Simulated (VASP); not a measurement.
# AlGaN2 in VASP: further runs, part 2 of 2

VASP 6.6.1. The steps go on from the part before.

## Step 3: Single point, r2SCAN (uniaxial strain along a: +6.0 %)

Contents of POSCAR:

```
AlGaN2
1.0
    3.3268380107      0.0000000000      0.0000000000
    0.0000000000      3.0914485288      0.0000000000
    0.0000000000      0.0000000000      4.3560213886
Al Ga N
1 1 2
Direct
    0.5000000000      0.5000000000      0.4978117579
    0.0000000000      0.0000000000     -0.0026301890
    0.5000000000      0.0000000000      0.7407768967
    0.0000000000      0.5000000000      0.2640415344
```

Contents of INCAR.step1:

```
SYSTEM = AlGaN2
ALGO = Normal ; EDIFF = 1E-4
ENCUT = 520 ; GGA = PE
ISMEAR = 0 ; LASPH = .True.
LCHARG = .False. ; LREAL = .False.
LWAVE = .True. ; NBANDS = 21
NELM = 60 ; PREC = Accurate
SIGMA = 0.02
```

Contents of INCAR.step2:

```
SYSTEM = AlGaN2
ALGO = Normal ; EDIFF = 1E-7
ENCUT = 520 ; ISIF = 2
ISMEAR = 0 ; ISTART = 1
LASPH = .True. ; LCHARG = .False.
LMIXTAU = .True. ; LREAL = .False.
LWAVE = .False. ; METAGGA = R2SCAN
NBANDS = 21 ; NELM = 60
PREC = Accurate ; SIGMA = 0.02
```

Contents of KPOINTS:

```
k-points
0
Gamma
  8 8 6
  0 0 0
```

Potentials or basis: VASP PAW PBE potentials, release 64 (Al, Ga_d, N).

On the command line:

```bash
$ cat potpaw_PBE.64/Al/POTCAR potpaw_PBE.64/Ga_d/POTCAR potpaw_PBE.64/N/POTCAR > POTCAR
$ cp INCAR.step1 INCAR
$ mpirun -np 1 vasp_std > vasp.out
$ cp INCAR.step2 INCAR
$ mpirun -np 1 vasp_std > vasp.out
```

OUTCAR:

```text
SYSTEM = AlGaN2
   EDIFF = 1E-7
   ENCUT = 520
   ISIF = 2
   ISMEAR = 0
   ISTART = 1
   LASPH = .True.
   LREAL = .False.
   METAGGA = R2SCAN
   NELM = 60
   PREC = Accurate

 ion  position               nearest neighbor table
   1  0.500  0.500  0.498-   3 1.87   3 1.87   4 1.95   4 1.95
   2  0.000  0.000  0.997-   4 1.93   4 1.93   3 2.00   3 2.00
   3  0.500  0.000  0.741-   1 1.87   1 1.87   2 2.00   2 2.00
   4  0.000  0.500  0.264-   2 1.93   2 1.93   1 1.95   1 1.95

  LATTYP: Found a simple orthorhombic cell.
 ALAT       =     3.0914485288
 B/A-ratio  =     1.0761421320
 C/A-ratio  =     1.4090551235

  Lattice vectors:

 A1 = (   0.0000000000,  -3.0914485288,   0.0000000000)
 A2 = (   3.3268380107,   0.0000000000,   0.0000000000)
 A3 = (   0.0000000000,   0.0000000000,   4.3560213886)

Analysis of symmetry for initial positions (statically):
=====================================================================
 Subroutine PRICEL returns:
 Original cell was already a primitive cell.

 Routine SETGRP: Setting up the symmetry group for a
 simple orthorhombic supercell.

 Subroutine GETGRP returns: Found  4 space group operations
 (whereof  4 operations were pure point group operations)
 out of a pool of  8 trial point group operations.

The static configuration has the point symmetry C_2v.

Analysis of symmetry for dynamics (positions and initial velocities):
=====================================================================
 Subroutine PRICEL returns:
 Original cell was already a primitive cell.

 Routine SETGRP: Setting up the symmetry group for a
 simple orthorhombic supercell.

 Subroutine GETGRP returns: Found  4 space group operations
 (whereof  4 operations were pure point group operations)
 out of a pool of  8 trial point group operations.

The dynamic configuration has the point symmetry C_2v.

 Subroutine INISYM returns: Found  4 space group operations
 (whereof  4 operations are pure point group operations),
 and found     1 'primitive' translations

----------------------------------------------------------------------------------------

                                     Primitive cell

  volume of cell :      44.8006

  direct lattice vectors                    reciprocal lattice vectors
     3.326838011  0.000000000  0.000000000     0.300585720  0.000000000  0.000000000
     0.000000000  3.091448529  0.000000000     0.000000000  0.323472958  0.000000000
     0.000000000  0.000000000  4.356021389     0.000000000  0.000000000  0.229567284

  length of vectors
     3.326838011  3.091448529  4.356021389     0.300585720  0.323472958  0.229567284

  position of ions in fractional coordinates (direct lattice)
     0.500000000  0.500000000  0.497811758
     0.000000000  0.000000000  0.997369811
     0.500000000  0.000000000  0.740776897
     0.000000000  0.500000000  0.264041534

  ion indices of the primitive-cell ions
   primitive index   ion index
                 1           1
                 2           2
                 3           3
                 4           4

----------------------------------------------------------------------------------------

 KPOINTS: k-points

Automatic generation of k-mesh.
 Grid dimensions read from file:
 generate k-points for:    8    8    6

 Generating k-lattice:

  Cartesian coordinates                     Fractional coordinates (reciprocal lattice)
     0.037573215  0.000000000  0.000000000     0.125000000  0.000000000  0.000000000
     0.000000000  0.040434120  0.000000000     0.000000000  0.125000000  0.000000000
     0.000000000  0.000000000  0.038261214     0.000000000  0.000000000  0.166666667

  Length of vectors
     0.037573215  0.040434120  0.038261214

  Shift w.r.t. Gamma in fractional coordinates (k-lattice)
     0.000000000  0.000000000  0.000000000

 Subroutine IBZKPT returns following result:
 ===========================================

 Found    100 irreducible k-points:

 Following reciprocal coordinates:
            Coordinates               Weight
  0.000000  0.000000  0.000000      1.000000
  0.125000  0.000000  0.000000      2.000000
  0.250000  0.000000  0.000000      2.000000
  0.375000  0.000000  0.000000      2.000000
  0.500000  0.000000  0.000000      1.000000
  0.000000  0.125000  0.000000      2.000000
[... 16 lines left out ...]
  0.250000  0.500000  0.000000      2.000000
  0.375000  0.500000  0.000000      2.000000
 [... further k-points ...]
   k-points           NKPTS =    100   k-points in BZ     NKDIM =    100   number of bands    NBANDS=     21
   number of dos      NEDOS =    301   number of ions     NIONS =      4
   total plane-waves  NPLWV =  21504
   dimension x,y,z NGX =    28 NGY =   24 NGZ =   32
   dimension x,y,z NGXF=    56 NGYF=   48 NGZF=   64
   ions per type =               1   1   2
   NGX,Y,Z   is equivalent  to a cutoff of  13.99, 12.91, 12.21 a.u.
   NGXF,Y,Z  is equivalent  to a cutoff of  27.98, 25.81, 24.43 a.u.
 SYSTEM =  AlGaN2
   PREC   = accura    normal or accurate (medium, high low for compatibility)
   ISTART =      1    job   : 0-new  1-cont  2-samecut
   ICHARG =      0    charge: 1-file 2-atom 10-const
   ISPIN  =      1    spin polarized calculation?
   LNONCOLLINEAR =      F non collinear calculations
   LSORBIT =      F    spin-orbit coupling
   LASPH  =      T    aspherical Exc in radial PAW
   ENCUT  =  520.0 eV  38.22 Ry    6.18 a.u.   6.19  5.75  8.10*2*pi/ulx,y,z
   NELM   =     60;   NELMIN=  2; NELMDL=  0     # of ELM steps
   EDIFF  = 0.1E-06   stopping-criterion for ELM
   LREAL  =      F    real-space projection
   EDIFFG = 0.1E-05   stopping-criterion for IOM
   NSW    =      0    number of steps for IOM
   IBRION =     -1    ionic relax: 0-MD 1-quasi-New 2-CG
   NFREE  =      0    steps in history (QN), initial steepest desc. (CG)
   ISIF   =      2    stress and relaxation
   ISYM   =      2    0-nonsym 1-usesym 2-fastsym
   POTIM  = 0.5000    time-step for ionic-motion
   TEBEG  =    0.0;   TEEND  =   0.0 temperature during run
   PSTRESS=    0.0 pullay stress
   NELECT =      26.0000    total number of electrons
   NUPDOWN=      -1.0000    fix difference up-down
   EMIN   =  10.00;   EMAX   =-10.00  energy-range for DOS
   EFERMI =   0.00;   METHOD = LEGACY
   ISMEAR =     0;   SIGMA  =   0.02  broadening in eV -4-tet -1-fermi 0-gaus
   EFERMI_NEDOS =   21; number of points for ismear=-14 and -15
   IALGO  =     38    algorithm
   IMIX   =      4    mixing-type and parameters
     AMIX     =   0.40;   BMIX     =  1.00
     AMIX_MAG =   1.60;   BMIX_MAG =  1.00
  volume/ion in A,a.u.               =      11.20        75.58
  Fermi-wavevector in a.u.,A,eV,Ry     =   1.365541  2.580498 25.370811  1.864702
  Thomas-Fermi vector in A             =   2.491760
   LORBIT       =      0    0 simple, 1 ext, 2 COOP (PROOUT), +10 PAW based schemes
   METAGGA = R2SCAN    functional components
   LHFCALC =     F    Hartree Fock is set to
   AEXX    =    0.0000 exact exchange contribution
   IVDW    =     0    specifies the selected vdW correction
   LEPSILON=     F    determine dielectric tensor
   LRPA    =     F    only Hartree local field effects (RPA)
 non-spin polarized calculation
 Gauss-broadening in eV      SIGMA  =   0.02
  energy-cutoff  :      520.00
  volume of cell :       44.80
 maximum number of plane-waves:      1236
 NGX is ok and might be reduce to    28
   NGX = 13   NGY = 11   NGZ = 17

 number of electron      26.0000007 magnetization

 Free energy of the ion-electron system (eV)
  ---------------------------------------------------
  ext. energy  EPLUGINS =         0.00000000
  ---------------------------------------------------
  free energy    TOTEN  =       -40.90855634 eV

  energy without entropy =      -40.90855634  energy(sigma->0) =      -40.90855634

 E-fermi :   5.4282     XC(G=0): -11.9325

 val. band max:        5.2842337135   @ k =   0.0000   0.0000   0.0000
 cond. band min:       8.1497195019   @ k =   0.0000   0.0000   0.0000
 fundamental gap:      2.8654857884
 Fermi energy:         5.4282056328

 k-point     1 :       0.0000    0.0000    0.0000
  band No.  band energies     occupation
      1     -10.9800      2.00000
      2      -9.4801      2.00000
      3      -8.2480      2.00000
      4      -8.2220      2.00000
      5      -8.1712      2.00000
      6      -8.0145      2.00000
[... 550 lines left out ...]
      5      -8.0545      2.00000
      6      -7.2446      2.00000
[... 13 lines left out ...]
     20      19.8989      0.00000
     21      19.9297      0.00000

 [... further k-points ...]
[... 5 lines left out ...]
  --------------------------------------------------------------------------------------
  -------------------------------------------------------------------------------------
  Total       -5.4077565      2.0764019     -0.5277559      0.0000000      0.0000000      0.0000000
  in kB     -193.3944623     74.2571587    -18.8738274      0.0000000      0.0000000      0.0000000
  external PRESSURE =     -46.0037103 kB  Pullay stress =       0.0000000 kB

 VOLUME and BASIS-vectors are now :
 -----------------------------------------------------------------------------
  energy-cutoff  :      520.00
  volume of cell :       44.80
      direct lattice vectors                 reciprocal lattice vectors
     3.326838011  0.000000000  0.000000000     0.300585720  0.000000000  0.000000000
     0.000000000  3.091448529  0.000000000     0.000000000  0.323472958  0.000000000
     0.000000000  0.000000000  4.356021389     0.000000000  0.000000000  0.229567284

 POSITION                                       TOTAL-FORCE (eV/Angst)
 -----------------------------------------------------------------------------------
      1.66342      1.54572      2.16848         0.000000      0.000000     -0.240371
      0.00000      0.00000      4.34456         0.000000      0.000000     -0.318032
      1.66342      0.00000      3.22684         0.000000      0.000000      0.219822
      0.00000      1.54572      1.15017         0.000000      0.000000      0.338581
 -----------------------------------------------------------------------------------
    total drift:                               -0.000000     -0.000000     -0.012831

  FREE ENERGIE OF THE ION-ELECTRON SYSTEM (eV)
  ---------------------------------------------------
  free  energy   TOTEN  =       -40.9085563389 eV

  energy  without entropy=      -40.9085563389  energy(sigma->0) =      -40.90855634
```

Run time: 3.7 min. Hardware: 1 thread of Intel Xeon Platinum 8375C at 2.90GHz (Ice Lake), shared host; peak memory 0.23 GiB.

What came out:

* Free energy: -40.9086 eV
* Pressure: -4.6 GPa
* Largest force: 0.339 eV/Å
* Band gap on the k mesh: 2.87 eV, direct

Forces on the atoms (eV/Å):
```
Al   0.000  0.000 -0.240
Ga   0.000  0.000 -0.318
N    0.000  0.000  0.220
N    0.000  0.000  0.339
```

Stress tensor (GPa, compression positive):
```
-19.34   0.00   0.00
  0.00   7.43   0.00
  0.00   0.00  -1.89
```

Caveat: the cell differs from its parent crystal (uniaxial strain along a: +6.0 %); the PAW data sets were made with another functional, which shifts forces and pressure a little.

## Step 4: Single point, r2SCAN

Contents of POSCAR:

```
AlGaN2
1.0
    3.3268380107      0.0000000000      0.0000000000
    0.0000000000      3.1615375508      0.0000000000
    0.0000000000      0.0000000000      4.2509311092
Al Ga N
1 1 2
Direct
    0.5000000000      0.5000000000      0.4967468769
    0.0000000000      0.0000000000     -0.0038097307
    0.5000000000      0.0000000000      0.7414609359
    0.0000000000      0.5000000000      0.2656019179
```

Contents of INCAR.step1:

```
PREC = Accurate
ENCUT = 520
ISMEAR = 0
SIGMA = 0.02
LREAL = F
LASPH = T
NELM = 60
NBANDS = 21
GGA = PE
ALGO = Normal
EDIFF = 1E-4
LWAVE = T
LCHARG = F
```

Contents of INCAR.step2:

```
PREC = Accurate
ENCUT = 520
EDIFF = 1E-6
ISMEAR = 0
SIGMA = 0.02
LREAL = F
LASPH = T
NELM = 60
ALGO = Normal
ISIF = 2
LWAVE = F
LCHARG = T
METAGGA = R2SCAN
LMIXTAU = T
LELF = T
LVHAR = T
NBANDS = 21
ISTART = 1
```

Contents of KPOINTS:

```
regular mesh
0
Gamma
  8 8 6
```

On the command line:

```bash
$ cat potpaw_PBE.64/Al/POTCAR potpaw_PBE.64/Ga_d/POTCAR potpaw_PBE.64/N/POTCAR > POTCAR
$ cp INCAR.step1 INCAR
$ mpirun -np 1 vasp_std > vasp.out
$ cp INCAR.step2 INCAR
$ mpirun -np 1 vasp_std > vasp.out
```

Wall time 3.2 min (1 thread of Intel Xeon Platinum 8375C at 2.90GHz (Ice Lake), shared host); peak memory 0.23 GiB.

Results (log left out):

```
Free energy            : -40.9406 eV
Pressure               : -5.1 GPa
Largest force          : 0.083 eV/Å
Band gap on the k mesh : 3.01 eV, direct
```

Forces in eV/Å, atoms in the order of the input:
```
Al   0.000  0.000 -0.005
Ga   0.000  0.000 -0.005
N    0.000  0.000 -0.073
N    0.000  0.000  0.083
```

Stress tensor (GPa, compression positive):
```
-16.02   0.00   0.00
  0.00   0.37   0.00
  0.00   0.00   0.34
```

Levels at points of the mesh, in eV from the valence-band top:
```
           k point  band 9  band 10  band 11  band 12  band 13  band 14  band 15  band 16  band 17  band 18
(0.00, 0.00, 0.00)   -3.09    -2.43    -0.29    -0.12     0.00     3.01     3.71     7.46    11.33    11.92
(0.50, 0.00, 0.00)   -4.43    -2.78    -2.65    -1.21    -0.81     7.45     7.49     8.31     8.83    11.75
(0.00, 0.50, 0.00)   -4.41    -2.61    -2.51    -1.52    -1.23     6.95     7.40     7.95     8.15    11.37
(0.50, 0.50, 0.00)   -5.24    -2.16    -2.14    -2.11    -2.06     3.87     3.92     7.21     9.62    12.82
(0.00, 0.00, 0.50)   -2.41    -2.12    -1.63    -1.56    -0.98     5.64     5.98     8.23     9.39    12.36
(0.50, 0.00, 0.50)   -6.27    -1.17    -0.70    -0.65    -0.29     5.73     7.11     9.66     9.97    10.60
(0.00, 0.50, 0.50)   -6.11    -1.48    -1.06    -0.81    -0.44     5.10     6.59     9.75     9.82    10.01
(0.50, 0.50, 0.50)   -4.52    -3.99    -3.35    -3.25    -3.24     7.05     7.17     9.26    11.08    12.38
```

Caveat: the PAW data sets were made with another functional, which shifts forces and pressure a little. r2SCAN opens gaps a little over a GGA but as a rule still falls short of measured ones.

## Step 5: Single point, r2SCAN

This run uses another cell than the first one, of 10.89 Å³/atom, 0.974 times its volume.

Contents of POSCAR:

```
AlGaN2
1.0
    3.1385264253      0.0000000000      0.0000000000
    0.0000000000      3.1385264253      0.0000000000
    0.0000000000      0.0000000000      4.4223567422
Al Ga N
1 1 2
Direct
    0.5000000000      0.5000000000      0.5000000000
    0.0000000000      0.0000000000      0.0000000000
    0.5000000000      0.0000000000      0.7390831726
    0.0000000000      0.5000000000      0.2609168274
```

Contents of INCAR.step1:

```
SYSTEM = AlGaN2
PREC     = Accurate       ! precision mode
ENCUT    = 910            ! plane-wave cutoff, eV
ISMEAR   = 0              ! smearing method
SIGMA    = 0.02           ! smearing width, eV
LREAL    = .FALSE.        ! projectors in reciprocal space
LASPH    = .TRUE.         ! aspherical terms in the spheres
NELM     = 120            ! most SCF steps
NBANDS   = 21             ! bands
GGA      = PE             ! functional
ALGO     = Normal         ! electronic algorithm
EDIFF    = 1E-5           ! SCF threshold, eV
LWAVE    = .TRUE.         ! write WAVECAR
LCHARG   = .FALSE.        ! write CHGCAR
GGA_COMPAT= .FALSE.
```

Contents of INCAR.step2:

```
SYSTEM = AlGaN2
PREC     = Accurate       ! precision mode
ENCUT    = 910            ! plane-wave cutoff, eV
EDIFF    = 1E-6           ! SCF threshold, eV
ISMEAR   = 0              ! smearing method
SIGMA    = 0.02           ! smearing width, eV
LREAL    = .FALSE.        ! projectors in reciprocal space
LASPH    = .TRUE.         ! aspherical terms in the spheres
NELM     = 120            ! most SCF steps
ALGO     = Normal         ! electronic algorithm
ISIF     = 2              ! what is computed and relaxed
LWAVE    = .FALSE.        ! write WAVECAR
LCHARG   = .FALSE.        ! write CHGCAR
METAGGA  = R2SCAN         ! meta-GGA
LMIXTAU  = .TRUE.       
NBANDS   = 21             ! bands
ISTART   = 1            
GGA_COMPAT= .FALSE.
```

Contents of KPOINTS:

```
Automatic mesh
0
G
  8 8 6
  0 0 0
```

Potentials or basis: VASP PAW PBE potentials, release 64 (Al, Ga_d, N_h).

On the command line:

```bash
$ cat potpaw_PBE.64/Al/POTCAR potpaw_PBE.64/Ga_d/POTCAR potpaw_PBE.64/N_h/POTCAR > POTCAR
$ cp INCAR.step1 INCAR
$ mpirun -np 1 vasp_std > vasp.out
$ cp INCAR.step2 INCAR
$ mpirun -np 1 vasp_std > vasp.out
```

Run time: 3 min. Hardware: 1 thread of Intel Xeon Platinum 8488C (Sapphire Rapids), shared host; peak memory 0.31 GiB.

The run converged. Its results:

```yaml
Free_energy: -41.0698 eV
Pressure: 0.2 GPa
Largest_force: 0.091 eV/Å
Band_gap_on_the_k_mesh: 3.38 eV, direct
```

Forces in eV/Å, atoms in the order of the input:
```
Al   0.000  0.000  0.000
Ga   0.000  0.000  0.000
N    0.000  0.000 -0.091
N    0.000  0.000  0.091
```

Stress tensor (GPa, compression positive):
```
0.18 0.00 0.00
0.00 0.18 0.00
0.00 0.00 0.28
```

Levels at points of the mesh, in eV from the valence-band top:
```
           k point  band 11  band 12  band 13  band 14  band 15  band 16
(0.00, 0.00, 0.00)    -0.22     0.00     0.00     3.38     4.09     8.38
(0.50, 0.00, 0.00)    -2.90    -1.05    -0.67     7.79     7.83     8.74
(0.50, 0.50, 0.00)    -2.32    -2.32    -2.31     3.84     3.84     7.02
(0.00, 0.00, 0.50)    -1.63    -0.99    -0.99     5.84     5.98     8.71
(0.50, 0.00, 0.50)    -0.91    -0.61    -0.55     5.83     7.31    10.02
(0.50, 0.50, 0.50)    -3.34    -3.24    -3.24     6.78     6.78     9.63
```

Caveat: the cutoff is under 1.25 times the usual one of these potentials, so pressure, stress and relaxed cells hold a basis-set (Pulay) error; the PAW data sets were made with another functional, which shifts forces and pressure a little.

## Step 6: The runs side by side

```csv
potentials or basis,cell,cutoff (eV),second run,gap on the mesh (eV),pressure (GPa),largest force (eV/Å)
"VASP PAW PBE potentials, release 64 (Al, Ga_d, N)","a = 3.327, b = 3.162, c = 4.251 Å, 4 atoms",520,-,3.01,-5.1,0.08
"VASP PAW PBE potentials, release 64 (Al, Ga_d, N)","a = 3.327, b = 3.091, c = 4.356 Å, 4 atoms",520,-,2.87,-4.6,0.34
"VASP PAW PBE potentials, release 64 (Al, Ga_d, N_h)","a = 3.139, b = 3.139, c = 4.422 Å, 4 atoms",910,hard_potentials,3.38,0.2,0.09
```

Alike in all rows: task single point; level r2SCAN; no spin polarisation; k mesh 8 × 8 × 6; smearing gaussian 0.02 eV.

Caveats: the PAW data sets were made with another functional, which shifts forces and pressure a little; the cutoff is under 1.25 times the usual one of these potentials, so pressure, stress and relaxed cells hold a basis-set (Pulay) error (some runs).

Total energies depend on the potentials used, so only differences within one code and one set of settings carry meaning.
